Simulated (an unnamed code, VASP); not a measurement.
**Two plane-wave programs on PbSe**

POSCAR

```
PbSe
1.0
    0.0000000000      3.0696893648      3.0696893648
    3.0696893648      0.0000000000      3.0696893648
    3.0696893648      3.0696893648      0.0000000000
Pb Se
1 1
Direct
    0.0000000000      0.0000000000      0.0000000000
    0.5000000000      0.5000000000      0.5000000000
```

The input INCAR.step1:

```
SYSTEM = PbSe
PREC     = Accurate       ! precision mode
ENCUT    = 520            ! plane-wave cutoff, eV
EDIFF    = 1E-5           ! SCF threshold, eV
ISMEAR   = 0              ! smearing method
SIGMA    = 0.01           ! smearing width, eV
LREAL    = .False.        ! projectors in reciprocal space
LASPH    = .True.         ! aspherical terms in the spheres
NELM     = 100            ! most SCF steps
ALGO     = Normal         ! electronic algorithm
ISIF     = 2              ! what is computed and relaxed
LWAVE    = .True.         ! write WAVECAR
LCHARG   = .False.        ! write CHGCAR
GGA      = PE             ! functional
NBANDS   = 17             ! bands
```

INCAR.step2

```
SYSTEM = PbSe
PREC     = Accurate       ! precision mode
ENCUT    = 520            ! plane-wave cutoff, eV
EDIFF    = 1E-7           ! SCF threshold, eV
ISMEAR   = 0              ! smearing method
SIGMA    = 0.01           ! smearing width, eV
LREAL    = .False.        ! projectors in reciprocal space
LASPH    = .True.         ! aspherical terms in the spheres
NELM     = 100            ! most SCF steps
ALGO     = Normal         ! electronic algorithm
ISIF     = 2              ! what is computed and relaxed
LWAVE    = .False.        ! write WAVECAR
LCHARG   = .False.        ! write CHGCAR
GGA      = PE             ! functional
LHFCALC  = .True.         ! exact exchange
AEXX     = 0.15           ! exact-exchange fraction
HFSCREEN = 0.5            ! screening, 1/A
PRECFOCK = Normal       
ISTART   = 1            
NBANDS   = 17             ! bands
```

The input KPOINTS:

```
Automatic mesh
0
Gamma
  4 4 4
  0 0 0
```

Input for the unnamed code:

```yaml
crystal:
  lattice:
    - [0.0, 3.0696893648, 3.0696893648]
    - [3.0696893648, 0.0, 3.0696893648]
    - [3.0696893648, 3.0696893648, 0.0]
  atoms:
    - { symbol: Pb, position: [0.0, 0.0, 0.0] }
    - { symbol: Se, position: [0.5, 0.5, 0.5] }
kpoints:
  mp_grid: { grid: [4, 4, 4] }
hamiltonian:
  xc: { exchange: pbe, correlation: pbe, exx: { coeff: 0.15, omega: 0.5 } }
scf:
  occupations: { method: fixed }
  n_extra_bands: 4
output:
  forces: true
  stress: true
  eigenvalues: true
```

Alike in both runs: task single point; functional PBE-based screened hybrid with a share of 0.15 of exact exchange and HFSCREEN = 0.5; k mesh 4 × 4 × 4; no spin polarisation.

|  | VASP | unnamed code |
| --- | --- | --- |
| version | VASP 6.6.1 | unnamed code |
| potentials or method | VASP PAW PBE potentials, release 64 (Pb_d, Se) | plane waves |
| plane-wave cutoff (eV) | 520 | 420 |
| occupations | gaussian, width 0.01 eV | fixed |
| valence electrons in the cell | 20 | 30 |

```csv
,VASP,unnamed code,unnamed code less VASP
gap on the k mesh at the Fermi level (eV),0.41,0.40,-0.009
pressure (GPa),1.4,1.5,+0.05
```

VASP's potentials were made for PBE, not for PBE-based screened hybrid. VASP's potentials hold 20 valence electrons a cell and the unnamed code's 30, so a difference there can come from the potentials and not from the codes. The unnamed code's warnings: stress exchange threshold loose, stress scf threshold loose.

The k mesh is coarse, so the values compare programs but aren't converged. Neither program's run includes spin-orbit coupling.

Time and hardware:

|  | unnamed code | VASP |
| --- | --- | --- |
| wall time | 13 s | not given |
| run on | 4 threads | 1 core |
| processor | Arm Neoverse N1 | Intel Xeon 8259CL |
| launch command | `dft run input.yaml --threads 4 --pin off --max-ram 3686MiB --backend cpu --events-out ev --progress --plain --runs-dir out` | `mpirun -np 1 vasp_std > vasp.out` |

Each run was timed once on a host shared with other jobs, which can slow it. A run may also have computed things that aren't shown. The unnamed code was a development build. These times show the scale of the cost.
